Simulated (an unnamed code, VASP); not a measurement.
One calculation of SnO, two programs

```
Sn O
1.0
     3.80772    0.00000    0.00000
     0.00000    3.80772    0.00000
     0.00000    0.00000    4.93877
Sn O
2 2
Direct
  0.50000 0.00000 0.23229
  0.00000 0.50000 0.76771
  0.00000 0.00000 0.00000
  0.50000 0.50000 0.00000
```

Alike in both runs: functional r2SCAN; k mesh 10 × 10 × 8; no spin polarisation.

The unnamed code relaxed the structure, and its values are those at the end. VASP's run is a single point on that final structure, the one shown.

|  | VASP | unnamed code |
| --- | --- | --- |
| version | VASP 6.6.1 | unnamed code |
| potentials or method | VASP PAW PBE potentials, release 64 (Sn_d, O) | scalar-relativistic, plane waves, PAW |
| plane-wave cutoff (eV) | 520 | 500 |
| occupations | gaussian, width 0.01 eV | fixed |
| valence electrons in the cell | 40 | 40 |

The unnamed code gave:

| Property | Result |
| --- | --- |
| gap on the k mesh at the Fermi level (eV) | 0.37 |
| least direct gap on the mesh (eV) | 2.37 |
| pressure (GPa) | 0.0 |
| rms of the force components (eV/Å) | 0.000 |

Question: Which values does VASP return?

Answer: gap on the k mesh at the Fermi level (eV): 0.37; least direct gap on the mesh (eV): 2.32; pressure (GPa): 0.6; rms of the force components (eV/Å): 0.059.

VASP's potentials were made for PBE, not for r2SCAN.

Run times:

- unnamed code: 151 s of wall time on 2 threads of an AMD EPYC (Zen 3), started by `dft run input.yaml --threads 2 --pin off --max-ram 5120MiB --backend cpu --events-out ev --progress --plain --runs-dir out`.

Each time is that of a single run on a host shared with other jobs, which can slow it. The unnamed code's time covers its whole relaxation, of 6 steps. The unnamed code was a development build.
